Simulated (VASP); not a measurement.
# HC8 in VASP: single point with PBE

Aim: the single point of HC8 with PBE.

Program: VASP 6.6.1. These are calculated values, not measurements. Logs are shortened: lines on timing, memory, paths and dates and some standing lists are left out, and cuts for length are marked.

### 1 The cell of the first run

The cell holds a slab with vacuum, 9 atoms: a = 2.526 Å, b = 2.526 Å, c = 27.688 Å, α = 90.00°, β = 90.00°, γ = 120.00°.

### 2 Single point, PBE

INCAR

```
SYSTEM = HC8
PREC = Accurate
ENCUT = 520
EDIFF = 1E-6
ISMEAR = 0
SIGMA = 0.05
LREAL = .FALSE.
LASPH = .TRUE.
NELM = 120
ALGO = Normal
ISIF = 2
LWAVE = .FALSE.
LCHARG = .FALSE.
LDIPOL = .TRUE.
IDIPOL = 3
DIPOL = 0.5 0.5 0.360
GGA = PE
NBANDS = 26
GGA_COMPAT = .FALSE.
NELMDL = -8
```

KPOINTS

```
regular mesh
0
G
  15 15 1
  0 0 0
```

POSCAR

```
HC8
1.0
    2.5255210060      0.0000000290      0.0000000000
   -1.2627605281      2.1871653345      0.0000000000
    0.0000000000      0.0000000000     27.6879546163
C H
8 1
Direct
    1.0000000000      0.0000000000      0.2573345077
    0.6666666667      0.3333333333      0.2749371916
    0.6666666667      0.3333333333      0.3310942681
    0.3333333333      0.6666666667      0.3495715715
    0.3333333333      0.6666666667      0.4060036902
    0.0000000000      0.0000000000      0.4235618479
    0.0000000000      0.0000000000      0.4845287160
    0.6666666667      0.3333333333      0.4940781707
    1.0000000000      0.0000000000      0.2172882464
```

Potentials or basis: VASP PAW PBE potentials, release 64 (C, H).

On the command line:

```console
$ cat potpaw_PBE.64/C/POTCAR potpaw_PBE.64/H/POTCAR > POTCAR
$ mpirun -np 1 vasp_std > vasp.out
```

OUTCAR:

```text
SYSTEM = HC8
   PREC = Accurate
   ENCUT = 520
   EDIFF = 1E-6
   ISMEAR = 0
   LREAL = .FALSE.
   LASPH = .TRUE.
   NELM = 120
   ISIF = 2
   GGA = PE
   NELMDL = -8

 ion  position               nearest neighbor table
   1  0.000  0.000  0.257-   9 1.11   2 1.54   2 1.54   2 1.54
   2  0.667  0.333  0.275-   1 1.54   1 1.54   1 1.54   3 1.55
   3  0.667  0.333  0.331-   4 1.55   4 1.55   4 1.55   2 1.55
   4  0.333  0.667  0.350-   3 1.55   3 1.55   3 1.55   5 1.56
   5  0.333  0.667  0.406-   6 1.54   6 1.54   6 1.54   4 1.56
   6  0.000  0.000  0.424-   5 1.54   5 1.54   5 1.54   7 1.69
   7  0.000  0.000  0.485-   8 1.48   8 1.48   8 1.48   6 1.69
   8  0.667  0.333  0.494-   7 1.48   7 1.48   7 1.48
   9  0.000  0.000  0.217-   1 1.11

  LATTYP: Found a hexagonal cell.
 ALAT       =     2.5255210060
 C/A-ratio  =    10.9632644316

  Lattice vectors:

 A1 = (   2.5255210060,   0.0000000290,   0.0000000000)
 A2 = (  -1.2627605281,   2.1871653345,   0.0000000000)
 A3 = (   0.0000000000,   0.0000000000,  27.6879546163)

Analysis of symmetry for initial positions (statically):
=====================================================================
 Subroutine PRICEL returns:
 Original cell was already a primitive cell.

 Routine SETGRP: Setting up the symmetry group for a
 hexagonal supercell.

 Subroutine GETGRP returns: Found  6 space group operations
 (whereof  6 operations were pure point group operations)
 out of a pool of 24 trial point group operations.

The static configuration has the point symmetry C_3v.

Analysis of symmetry for dynamics (positions and initial velocities):
=====================================================================
 Subroutine PRICEL returns:
 Original cell was already a primitive cell.

 Routine SETGRP: Setting up the symmetry group for a
 hexagonal supercell.

 Subroutine GETGRP returns: Found  6 space group operations
 (whereof  6 operations were pure point group operations)
 out of a pool of 24 trial point group operations.

The dynamic configuration has the point symmetry C_3v.

 Subroutine INISYM returns: Found  6 space group operations
 (whereof  6 operations are pure point group operations),
 and found     1 'primitive' translations

----------------------------------------------------------------------------------------

                                     Primitive cell

  volume of cell :     152.9408

  direct lattice vectors                    reciprocal lattice vectors
     2.525521006  0.000000029  0.000000000     0.395957900  0.228606406  0.000000000
    -1.262760528  2.187165334  0.000000000    -0.000000005  0.457212803  0.000000000
     0.000000000  0.000000000 27.687954616     0.000000000  0.000000000  0.036116788

  length of vectors
     2.525521006  2.525521006 27.687954616     0.457212803  0.457212803  0.036116788

  position of ions in fractional coordinates (direct lattice)
     0.000000000  0.000000000  0.257334508
     0.666666667  0.333333333  0.274937192
     0.666666667  0.333333333  0.331094268
     0.333333333  0.666666667  0.349571572
     0.333333333  0.666666667  0.406003690
     0.000000000  0.000000000  0.423561848
     0.000000000  0.000000000  0.484528716
     0.666666667  0.333333333  0.494078171
     0.000000000  0.000000000  0.217288246

  ion indices of the primitive-cell ions
   primitive index   ion index
                 1           1
                 2           2
                 3           3
                 4           4
                 5           5
                 6           6
                 7           7
                 8           8
                 9           9

----------------------------------------------------------------------------------------

 KPOINTS: regular mesh

Automatic generation of k-mesh.
 Grid dimensions read from file:
 generate k-points for:   15   15    1

 Generating k-lattice:

  Cartesian coordinates                     Fractional coordinates (reciprocal lattice)
     0.026397193  0.015240427  0.000000000     0.066666667  0.000000000  0.000000000
    -0.000000000  0.030480854  0.000000000    -0.000000000  0.066666667  0.000000000
     0.000000000  0.000000000  0.036116788     0.000000000  0.000000000  1.000000000

  Length of vectors
     0.030480854  0.030480854  0.036116788

  Shift w.r.t. Gamma in fractional coordinates (k-lattice)
     0.000000000  0.000000000  0.000000000

 Subroutine IBZKPT returns following result:
 ===========================================

 Found     27 irreducible k-points:

 Following reciprocal coordinates:
            Coordinates               Weight
  0.000000  0.000000  0.000000      1.000000
  0.066667  0.000000  0.000000      6.000000
  0.133333  0.000000  0.000000      6.000000
  0.200000  0.000000  0.000000      6.000000
  0.266667  0.000000  0.000000      6.000000
  0.333333  0.000000  0.000000      6.000000
[... 16 lines left out ...]
  0.333333  0.200000  0.000000     12.000000
  0.400000  0.200000  0.000000      6.000000
 [... further k-points ...]
   k-points           NKPTS =     27   k-points in BZ     NKDIM =     27   number of bands    NBANDS=     26
   number of dos      NEDOS =    301   number of ions     NIONS =      9
   total plane-waves  NPLWV =  84000
   dimension x,y,z NGX =    20 NGY =   20 NGZ =  210
   dimension x,y,z NGXF=    40 NGYF=   40 NGZF=  420
   ions per type =               8   1
   NGX,Y,Z   is equivalent  to a cutoff of  13.17, 13.17, 12.61 a.u.
   NGXF,Y,Z  is equivalent  to a cutoff of  26.33, 26.33, 25.22 a.u.
 SYSTEM =  HC8
   PREC   = accura    normal or accurate (medium, high low for compatibility)
   ISTART =      0    job   : 0-new  1-cont  2-samecut
   ICHARG =      2    charge: 1-file 2-atom 10-const
   ISPIN  =      1    spin polarized calculation?
   LNONCOLLINEAR =      F non collinear calculations
   LSORBIT =      F    spin-orbit coupling
   LASPH  =      T    aspherical Exc in radial PAW
   ENCUT  =  520.0 eV  38.22 Ry    6.18 a.u.   4.70  4.70 51.48*2*pi/ulx,y,z
   NELM   =    120;   NELMIN=  2; NELMDL= -8     # of ELM steps
   EDIFF  = 0.1E-05   stopping-criterion for ELM
   LREAL  =      F    real-space projection
   EDIFFG = 0.1E-04   stopping-criterion for IOM
   NSW    =      0    number of steps for IOM
   IBRION =     -1    ionic relax: 0-MD 1-quasi-New 2-CG
   NFREE  =      0    steps in history (QN), initial steepest desc. (CG)
   ISIF   =      2    stress and relaxation
   ISYM   =      2    0-nonsym 1-usesym 2-fastsym
   POTIM  = 0.5000    time-step for ionic-motion
   TEBEG  =    0.0;   TEEND  =   0.0 temperature during run
   PSTRESS=    0.0 pullay stress
   NELECT =      33.0000    total number of electrons
   NUPDOWN=      -1.0000    fix difference up-down
   EMIN   =  10.00;   EMAX   =-10.00  energy-range for DOS
   EFERMI =   0.00;   METHOD = LEGACY
   ISMEAR =     0;   SIGMA  =   0.05  broadening in eV -4-tet -1-fermi 0-gaus
   EFERMI_NEDOS =   21; number of points for ismear=-14 and -15
   IALGO  =     38    algorithm
   IMIX   =      4    mixing-type and parameters
     AMIX     =   0.40;   BMIX     =  1.00
     AMIX_MAG =   1.60;   BMIX_MAG =  1.00
  volume/ion in A,a.u.               =      16.99       114.68
  Fermi-wavevector in a.u.,A,eV,Ry     =   0.981910  1.855541 13.118018  0.964147
  Thomas-Fermi vector in A             =   2.112952
   LORBIT       =      0    0 simple, 1 ext, 2 COOP (PROOUT), +10 PAW based schemes
   GGA     = PE    functional components
   LHFCALC =     F    Hartree Fock is set to
   AEXX    =    0.0000 exact exchange contribution
   IVDW    =     0    specifies the selected vdW correction
   LEPSILON=     F    determine dielectric tensor
   LRPA    =     F    only Hartree local field effects (RPA)
 non-spin polarized calculation
 Gauss-broadening in eV      SIGMA  =   0.05
  energy-cutoff  :      520.00
  volume of cell :      152.94
 maximum number of plane-waves:      4149
 NGX is ok and might be reduce to    20

 number of electron      33.0000000 magnetization

 dipolmoment           0.000000      0.000000      0.109232 electrons x Angstroem

 Free energy of the ion-electron system (eV)
  ---------------------------------------------------
  ext. energy  EPLUGINS =         0.00000000
  ---------------------------------------------------
  free energy    TOTEN  =       -74.51146325 eV

  energy without entropy =      -74.50872012  energy(sigma->0) =      -74.51009168

 E-fermi :   1.4360     XC(G=0):  -4.7532

 val. band max:        1.4147886791   @ k =   0.3333   0.0667   0.0000
 cond. band min:       1.4611401170   @ k =   0.3333   0.0000   0.0000
 fundamental gap:      0.0463514379
 Fermi energy:         1.4359502891

 k-point     1 :       0.0000    0.0000    0.0000
  band No.  band energies     occupation
      1     -21.5618      2.00000
      2     -20.3260      2.00000
      3     -18.7034      2.00000
      4     -16.8367      2.00000
      5     -12.4844      2.00000
      6      -9.3909      2.00000
[... 18 lines left out ...]
     25       6.6040      0.00000
     26       7.0866      0.00000

 k-point     2 :       0.0667    0.0000    0.0000
  band No.  band energies     occupation
      1     -21.4531      2.00000
      2     -20.2188      2.00000
      3     -18.5990      2.00000
      4     -16.7376      2.00000
      5     -12.3878      2.00000
      6      -9.3039      2.00000
[... 18 lines left out ...]
     25       6.7384      0.00000
[... 608 lines left out ...]
     25       9.7298      0.00000
     26      10.0693      0.00000

 k-point    24 :       0.4000    0.2000    0.0000
  band No.  band energies     occupation
      1     -15.5041      2.00000
      2     -15.0362      2.00000
      3     -14.1381      2.00000
      4     -13.3099      2.00000
      5     -12.3985      2.00000
      6     -12.0621      2.00000
[... 18 lines left out ...]
     25       9.8928      0.00000
     26      10.4647      0.00000

 [... further k-points ...]

------------------------ aborting loop because EDIFF is reached ----------------------------------------

 vacuum level on the upper side and lower side of the slab       (xc-potential included)         1.523        -2.001

  FORCE on cell =-STRESS in cart. coord.  units (eV):
  Direction    XX          YY          ZZ          XY          YZ          ZX
  --------------------------------------------------------------------------------------
  -------------------------------------------------------------------------------------
  Total        0.2888864      0.2888864      0.1108221      0.0000000      0.0000000      0.0000000
  in kB        3.0263159      3.0263159      1.1609501      0.0000000      0.0000000      0.0000000
  external PRESSURE =       2.4045273 kB  Pullay stress =       0.0000000 kB

 VOLUME and BASIS-vectors are now :
 -----------------------------------------------------------------------------
  energy-cutoff  :      520.00
  volume of cell :      152.94
      direct lattice vectors                 reciprocal lattice vectors
     2.525521006  0.000000029  0.000000000     0.395957900  0.228606406  0.000000000
    -1.262760528  2.187165334  0.000000000    -0.000000005  0.457212803  0.000000000
     0.000000000  0.000000000 27.687954616     0.000000000  0.000000000  0.036116788

 POSITION                                       TOTAL-FORCE (eV/Angst)
 -----------------------------------------------------------------------------------
      0.00000      0.00000      7.12507        -0.000000      0.000000     -0.002641
      1.26276      0.72906      7.61245         0.000000     -0.000000      0.002562
      1.26276      0.72906      9.16732        -0.000000     -0.000000     -0.003118
     -0.00000      1.45811      9.67892         0.000000     -0.000000      0.004189
     -0.00000      1.45811     11.24141        -0.000000      0.000000     -0.004488
      0.00000      0.00000     11.72756        -0.000000      0.000000      0.020027
      0.00000      0.00000     13.41561        -0.000000      0.000000     -0.004278
      1.26276      0.72906     13.68001         0.000000     -0.000000      0.014112
      0.00000      0.00000      6.01627        -0.000000      0.000000     -0.026366
 -----------------------------------------------------------------------------------
    total drift:                               -0.000000      0.000000     -0.000016

  FREE ENERGIE OF THE ION-ELECTRON SYSTEM (eV)
  ---------------------------------------------------
  free  energy   TOTEN  =       -74.5114632453 eV

  energy  without entropy=      -74.5087201179  energy(sigma->0) =      -74.51009168

 vacuum level on the upper side and lower side of the slab         5.964         2.378
```

Run time: 4.1 min. Hardware: 1 thread of Intel Xeon (Emerald Rapids), shared host; peak memory 0.3 GiB.

What came out:

| Quantity | Value |
| --- | --- |
| Free energy | -74.5115 eV |
| Largest force | 0.026 eV/Å |
| Band gap on the k mesh | zero (an odd number of electrons rules out a gap without spin polarisation) |

Forces on the atoms (eV/Å):
```
C    0.000  0.000 -0.003
C    0.000  0.000  0.003
C    0.000  0.000 -0.003
C    0.000  0.000  0.004
C    0.000  0.000 -0.004
C    0.000  0.000  0.020
C    0.000  0.000 -0.004
C    0.000  0.000  0.014
H    0.000  0.000 -0.026
```

Caveat: an odd number of electrons without spin polarisation forces a metal; a magnetic or distorted state may lie lower.

The gap in the log of VASP goes by the Fermi energy; the results here count the filled bands.